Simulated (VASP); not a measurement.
# MoSeS in VASP: single point with PBEsol

Aim: the single point of MoSeS with PBEsol.

All numbers are computed with VASP 6.6.1; they aren't measurements. Logs are shortened: lines on timing, memory, paths and dates and some standing lists are left out, and cuts for length are marked.

## Step 1: The cell of the first run

The cell holds a slab with vacuum, 3 atoms: a = 3.203 Å, b = 3.203 Å, c = 25.388 Å, α = 90.00°, β = 90.00°, γ = 120.00°.

## Step 2: Single point, PBEsol

Input file INCAR:

```
PREC     = Accurate       # precision mode
ENCUT    = 400            # plane-wave cutoff, eV
EDIFF    = 1E-6           # SCF threshold, eV
ISMEAR   = 0              # smearing method
SIGMA    = 0.04           # smearing width, eV
LREAL    = F              # projectors in reciprocal space
LASPH    = T              # aspherical terms in the spheres
NELM     = 120            # most SCF steps
ALGO     = Normal         # electronic algorithm
ISIF     = 2              # what is computed and relaxed
LWAVE    = F              # write WAVECAR
LCHARG   = T              # write CHGCAR
LDIPOL   = T            
IDIPOL   = 3            
DIPOL    = 0.5 0.5 0.601
GGA      = PS             # functional
LELF     = T              # ELF
LVHAR    = T            
LVACPOTAV= T            
NBANDS   = 20             # bands
GGA_COMPAT= F            
NELMDL   = -8
```

Input file KPOINTS:

```
Automatic mesh
0
Gamma
  12 12 1
```

Input file POSCAR:

```
MoSeS
1.0
    3.2029164583      0.0000000000      0.0000000000
   -1.6014582291      2.7738070191      0.0000000000
    0.0000000000      0.0000000000     25.3884903965
S Mo Se
1 1 1
Direct
    0.3333333333      0.6666666667      0.5354543282
    0.6666666667      0.3333333333      0.6008737127
    0.3333333333      0.6666666667      0.6670303461
```

Potentials or basis: VASP PAW PBE potentials, release 64 (S, Mo_sv, Se).

On the command line:

```bash
cat potpaw_PBE.64/S/POTCAR potpaw_PBE.64/Mo_sv/POTCAR potpaw_PBE.64/Se/POTCAR > POTCAR
mpirun -np 1 vasp_std > vasp.out
```

OUTCAR:

```text
PREC = Accurate
   ENCUT = 400
   EDIFF = 1E-6
   ISMEAR = 0
   LREAL = F
   LASPH = T
   NELM = 120
   ISIF = 2
   GGA = PS
   NELMDL = -8

 ion  position               nearest neighbor table
   1  0.333  0.667  0.535-   2 2.49   2 2.49   2 2.49
   2  0.667  0.333  0.601-   1 2.49   1 2.49   1 2.49   3 2.50   3 2.50   3 2.50
   3  0.333  0.667  0.667-   2 2.50   2 2.50   2 2.50

  LATTYP: Found a hexagonal cell.
 ALAT       =     3.2029164583
 C/A-ratio  =     7.9266789275

  Lattice vectors:

 A1 = (   3.2029164583,   0.0000000000,   0.0000000000)
 A2 = (  -1.6014582291,   2.7738070191,   0.0000000000)
 A3 = (   0.0000000000,   0.0000000000,  25.3884903965)

Analysis of symmetry for initial positions (statically):
=====================================================================
 Subroutine PRICEL returns:
 Original cell was already a primitive cell.

 Routine SETGRP: Setting up the symmetry group for a
 hexagonal supercell.

 Subroutine GETGRP returns: Found  6 space group operations
 (whereof  6 operations were pure point group operations)
 out of a pool of 24 trial point group operations.

The static configuration has the point symmetry C_3v.

Analysis of symmetry for dynamics (positions and initial velocities):
=====================================================================
 Subroutine PRICEL returns:
 Original cell was already a primitive cell.

 Routine SETGRP: Setting up the symmetry group for a
 hexagonal supercell.

 Subroutine GETGRP returns: Found  6 space group operations
 (whereof  6 operations were pure point group operations)
 out of a pool of 24 trial point group operations.

The dynamic configuration has the point symmetry C_3v.

 Subroutine INISYM returns: Found  6 space group operations
 (whereof  6 operations are pure point group operations),
 and found     1 'primitive' translations

----------------------------------------------------------------------------------------

                                     Primitive cell

  volume of cell :     225.5583

  direct lattice vectors                    reciprocal lattice vectors
     3.202916458  0.000000000  0.000000000     0.312215449  0.180257673  0.000000000
    -1.601458229  2.773807019  0.000000000     0.000000000  0.360515347  0.000000000
     0.000000000  0.000000000 25.388490396     0.000000000  0.000000000  0.039387927

  length of vectors
     3.202916458  3.202916458 25.388490396     0.360515347  0.360515347  0.039387927

  position of ions in fractional coordinates (direct lattice)
     0.333333333  0.666666667  0.535454328
     0.666666667  0.333333333  0.600873713
     0.333333333  0.666666667  0.667030346

  ion indices of the primitive-cell ions
   primitive index   ion index
                 1           1
                 2           2
                 3           3

----------------------------------------------------------------------------------------

 KPOINTS: Automatic mesh

Automatic generation of k-mesh.
 Grid dimensions read from file:
 generate k-points for:   12   12    1

 Generating k-lattice:

  Cartesian coordinates                     Fractional coordinates (reciprocal lattice)
     0.026017954  0.015021473  0.000000000     0.083333333  0.000000000  0.000000000
     0.000000000  0.030042946  0.000000000     0.000000000  0.083333333  0.000000000
     0.000000000  0.000000000  0.039387927     0.000000000  0.000000000  1.000000000

  Length of vectors
     0.030042946  0.030042946  0.039387927

  Shift w.r.t. Gamma in fractional coordinates (k-lattice)
     0.000000000  0.000000000  0.000000000

 Subroutine IBZKPT returns following result:
 ===========================================

 Found     19 irreducible k-points:

 Following reciprocal coordinates:
            Coordinates               Weight
  0.000000  0.000000  0.000000      1.000000
  0.083333  0.000000  0.000000      6.000000
  0.166667  0.000000  0.000000      6.000000
  0.250000 -0.000000  0.000000      6.000000
  0.333333 -0.000000  0.000000      6.000000
  0.416667  0.000000  0.000000      6.000000
[... 11 lines left out ...]
  0.333333  0.250000  0.000000     12.000000
  0.333333  0.333333  0.000000      2.000000
   k-points           NKPTS =     19   k-points in BZ     NKDIM =     19   number of bands    NBANDS=     20
   number of dos      NEDOS =    301   number of ions     NIONS =      3
   total plane-waves  NPLWV =  96768
   dimension x,y,z NGX =    24 NGY =   24 NGZ =  168
   dimension x,y,z NGXF=    48 NGYF=   48 NGZF=  336
   ions per type =               1   1   1
   NGX,Y,Z   is equivalent  to a cutoff of  12.46, 12.46, 11.00 a.u.
   NGXF,Y,Z  is equivalent  to a cutoff of  24.91, 24.91, 22.00 a.u.
 SYSTEM =  unknown system
   PREC   = accura    normal or accurate (medium, high low for compatibility)
   ISTART =      0    job   : 0-new  1-cont  2-samecut
   ICHARG =      2    charge: 1-file 2-atom 10-const
   ISPIN  =      1    spin polarized calculation?
   LNONCOLLINEAR =      F non collinear calculations
   LSORBIT =      F    spin-orbit coupling
   LASPH  =      T    aspherical Exc in radial PAW
   ENCUT  =  400.0 eV  29.40 Ry    5.42 a.u.   5.22  5.22 41.40*2*pi/ulx,y,z
   NELM   =    120;   NELMIN=  2; NELMDL= -8     # of ELM steps
   EDIFF  = 0.1E-05   stopping-criterion for ELM
   LREAL  =      F    real-space projection
   EDIFFG = 0.1E-04   stopping-criterion for IOM
   NSW    =      0    number of steps for IOM
   IBRION =     -1    ionic relax: 0-MD 1-quasi-New 2-CG
   NFREE  =      0    steps in history (QN), initial steepest desc. (CG)
   ISIF   =      2    stress and relaxation
   ISYM   =      2    0-nonsym 1-usesym 2-fastsym
   POTIM  = 0.5000    time-step for ionic-motion
   TEBEG  =    0.0;   TEEND  =   0.0 temperature during run
   PSTRESS=    0.0 pullay stress
   NELECT =      26.0000    total number of electrons
   NUPDOWN=      -1.0000    fix difference up-down
   EMIN   =  10.00;   EMAX   =-10.00  energy-range for DOS
   EFERMI =   0.00;   METHOD = LEGACY
   ISMEAR =     0;   SIGMA  =   0.04  broadening in eV -4-tet -1-fermi 0-gaus
   EFERMI_NEDOS =   21; number of points for ismear=-14 and -15
   IALGO  =     38    algorithm
   IMIX   =      4    mixing-type and parameters
     AMIX     =   0.40;   BMIX     =  1.00
     AMIX_MAG =   1.60;   BMIX_MAG =  1.00
  volume/ion in A,a.u.               =      75.19       507.38
  Fermi-wavevector in a.u.,A,eV,Ry     =   0.796733  1.505608  8.636763  0.634784
  Thomas-Fermi vector in A             =   1.903314
   LORBIT       =      0    0 simple, 1 ext, 2 COOP (PROOUT), +10 PAW based schemes
   GGA     = PS    functional components
   LHFCALC =     F    Hartree Fock is set to
   AEXX    =    0.0000 exact exchange contribution
   IVDW    =     0    specifies the selected vdW correction
   LEPSILON=     F    determine dielectric tensor
   LRPA    =     F    only Hartree local field effects (RPA)
 non-spin polarized calculation
 Gauss-broadening in eV      SIGMA  =   0.04
  energy-cutoff  :      400.00
  volume of cell :      225.56
 maximum number of plane-waves:      4119
 NGX is ok and might be reduce to    24
   NGX = 11   NGY = 11   NGZ = 83

 dipolmoment           0.000000      0.000000      0.000019 electrons x Angstroem

 number of electron      26.0000002 magnetization

 dipolmoment           0.000000      0.000000     -0.030135 electrons x Angstroem

 Free energy of the ion-electron system (eV)
  ---------------------------------------------------
  ext. energy  EPLUGINS =         0.00000000
  ---------------------------------------------------
  free energy    TOTEN  =       -22.33934101 eV

  energy without entropy =      -22.33934101  energy(sigma->0) =      -22.33934101

 E-fermi :  -2.3087     XC(G=0):  -3.1560

 val. band max:       -2.5499673960   @ k =   0.3333   0.3333   0.0000
 cond. band min:      -0.9921164896   @ k =   0.1667   0.1667   0.0000
 fundamental gap:      1.5578509064
 Fermi energy:        -2.3086777095

 k-point     1 :       0.0000    0.0000    0.0000
  band No.  band energies     occupation
      1     -63.3127      2.00000
      2     -37.5137      2.00000
      3     -37.2620      2.00000
      4     -37.2620      2.00000
      5     -16.8891      2.00000
      6     -15.5415      2.00000
[... 12 lines left out ...]
     19       2.9323      0.00000
     20       3.0476      0.00000

 k-point     2 :       0.0833    0.0000    0.0000
  band No.  band energies     occupation
      1     -63.3105      2.00000
      2     -37.5089      2.00000
      3     -37.2855      2.00000
      4     -37.2673      2.00000
      5     -16.7883      2.00000
      6     -15.4835      2.00000
[... 12 lines left out ...]
     19       3.1018      0.00000
     20       3.1982      0.00000

 k-point     3 :       0.1667    0.0000    0.0000
  band No.  band energies     occupation
      1     -63.3042      2.00000
      2     -37.4962      2.00000
      3     -37.3490      2.00000
      4     -37.2820      2.00000
      5     -16.5000      2.00000
      6     -15.3168      2.00000
[... 12 lines left out ...]
     19       3.5108      0.00000
     20       3.6111      0.00000

 k-point     4 :       0.2500   -0.0000    0.0000
  band No.  band energies     occupation
      1     -63.2956      2.00000
      2     -37.4789      2.00000
      3     -37.4347      2.00000
      4     -37.3020      2.00000
      5     -16.0690      2.00000
      6     -15.0655      2.00000
[... 12 lines left out ...]
     19       4.1122      0.00000
     20       4.2623      0.00000

 k-point     5 :       0.3333   -0.0000    0.0000
  band No.  band energies     occupation
      1     -63.2870      2.00000
      2     -37.5200      2.00000
      3     -37.4611      2.00000
      4     -37.3219      2.00000
      5     -15.5810      2.00000
      6     -14.7749      2.00000
[... 12 lines left out ...]
     19       4.7249      0.00000
     20       4.8841      0.00000

 k-point     6 :       0.4167    0.0000    0.0000
  band No.  band energies     occupation
      1     -63.2808      2.00000
      2     -37.5811      2.00000
      3     -37.4483      2.00000
      4     -37.3365      2.00000
      5     -15.1762      2.00000
      6     -14.5202      2.00000
[... 12 lines left out ...]
     19       4.7953      0.00000
     20       4.9180      0.00000

 k-point     7 :       0.5000   -0.0000    0.0000
  band No.  band energies     occupation
      1     -63.2784      2.00000
      2     -37.6034      2.00000
      3     -37.4436      2.00000
      4     -37.3417      2.00000
      5     -15.0167      2.00000
      6     -14.4117      2.00000
[... 12 lines left out ...]
     19       4.9322      0.00000
     20       5.1584      0.00000
[... 162 lines left out ...]
 k-point    15 :       0.3333    0.1667    0.0000
  band No.  band energies     occupation
      1     -63.2785      2.00000
      2     -37.5606      2.00000
      3     -37.4436      2.00000
      4     -37.3860      2.00000
      5     -15.0368      2.00000
      6     -14.4154      2.00000
[... 12 lines left out ...]
     19       5.4657      0.00000
     20       5.9089      0.00000

 k-point    16 :       0.4167    0.1667    0.0000
  band No.  band energies     occupation
      1     -63.2765      2.00000
      2     -37.5753      2.00000
      3     -37.4396      2.00000
      4     -37.3952      2.00000
      5     -14.8978      2.00000
      6     -14.3154      2.00000
[... 12 lines left out ...]
     19       6.0511      0.00000
     20       6.1878      0.00000

 k-point    17 :       0.2500    0.2500    0.0000
  band No.  band energies     occupation
      1     -63.2785      2.00000
      2     -37.5403      2.00000
      3     -37.4437      2.00000
      4     -37.4066      2.00000
      5     -15.0436      2.00000
      6     -14.4163      2.00000
[... 12 lines left out ...]
     19       5.3297      0.00000
     20       5.8334      0.00000

 k-point    18 :       0.3333    0.2500    0.0000
  band No.  band energies     occupation
      1     -63.2753      2.00000
      2     -37.5442      2.00000
      3     -37.4411      2.00000
      4     -37.4372      2.00000
      5     -14.8283      2.00000
      6     -14.2581      2.00000
[... 12 lines left out ...]
     19       5.2422      0.00000
     20       6.3457      0.00000

 k-point    19 :       0.3333    0.3333    0.0000
  band No.  band energies     occupation
      1     -63.2742      2.00000
      2     -37.5170      2.00000
      3     -37.4826      2.00000
      4     -37.4349      2.00000
      5     -14.7509      2.00000
      6     -14.1964      2.00000
[... 12 lines left out ...]
     19       4.4276      0.00000
     20       6.7063      0.00000

------------------------ aborting loop because EDIFF is reached ----------------------------------------

  FORCE on cell =-STRESS in cart. coord.  units (eV):
  Direction    XX          YY          ZZ          XY          YZ          ZX
  --------------------------------------------------------------------------------------
  -------------------------------------------------------------------------------------
  Total       -0.9616603     -0.9616603     -3.1287604     -0.0000000      0.0000000      0.0000000
  in kB       -6.8308308     -6.8308308    -22.2240989     -0.0000000      0.0000000      0.0000000
  external PRESSURE =     -11.9619202 kB  Pullay stress =       0.0000000 kB

 VOLUME and BASIS-vectors are now :
 -----------------------------------------------------------------------------
  energy-cutoff  :      400.00
  volume of cell :      225.56
      direct lattice vectors                 reciprocal lattice vectors
     3.202916458  0.000000000  0.000000000     0.312215449  0.180257673  0.000000000
    -1.601458229  2.773807019  0.000000000     0.000000000  0.360515347  0.000000000
     0.000000000  0.000000000 25.388490396     0.000000000  0.000000000  0.039387927

 POSITION                                       TOTAL-FORCE (eV/Angst)
 -----------------------------------------------------------------------------------
     -0.00000      1.84920     13.59438        -0.000000      0.000000      1.944464
      1.60146      0.92460     15.25528         0.000000     -0.000000     -2.072016
     -0.00000      1.84920     16.93489        -0.000000      0.000000      0.127552
 -----------------------------------------------------------------------------------
    total drift:                               -0.000000      0.000000      0.000784

  FREE ENERGIE OF THE ION-ELECTRON SYSTEM (eV)
  ---------------------------------------------------
  free  energy   TOTEN  =       -22.3393410118 eV

  energy  without entropy=      -22.3393410118  energy(sigma->0) =      -22.33934101

 vacuum level on the upper side and lower side of the slab         2.707         3.321
```

Run time: 2 min. Hardware: 1 thread of Intel Xeon (Emerald Rapids), shared host; peak memory 0.3 GiB.

Results:

```yaml
Free_energy: -22.3393 eV
Largest_force: 2.072 eV/Å
Band_gap_on_the_k_mesh: 1.56 eV (least direct gap 1.78 eV)
```

Forces on the atoms (eV/Å):
```
S    0.000  0.000  1.944
Mo   0.000  0.000 -2.072
Se   0.000  0.000  0.128
```

Levels at points of the mesh, in eV from the valence-band top:
| k point | band 10 | band 11 | band 12 | band 13 | band 14 | band 15 | band 16 | band 17 |
| --- | --- | --- | --- | --- | --- | --- | --- | --- |
| (0.00, 0.00, 0.00) | -2.09 | -1.07 | -1.07 | -0.46 | 2.60 | 2.60 | 3.32 | 3.32 |
| (0.50, 0.00, 0.00) | -2.78 | -2.11 | -0.76 | -0.61 | 2.21 | 2.55 | 3.59 | 4.05 |

Caveat: the PAW data sets were made with another functional, which shifts forces and pressure a little.
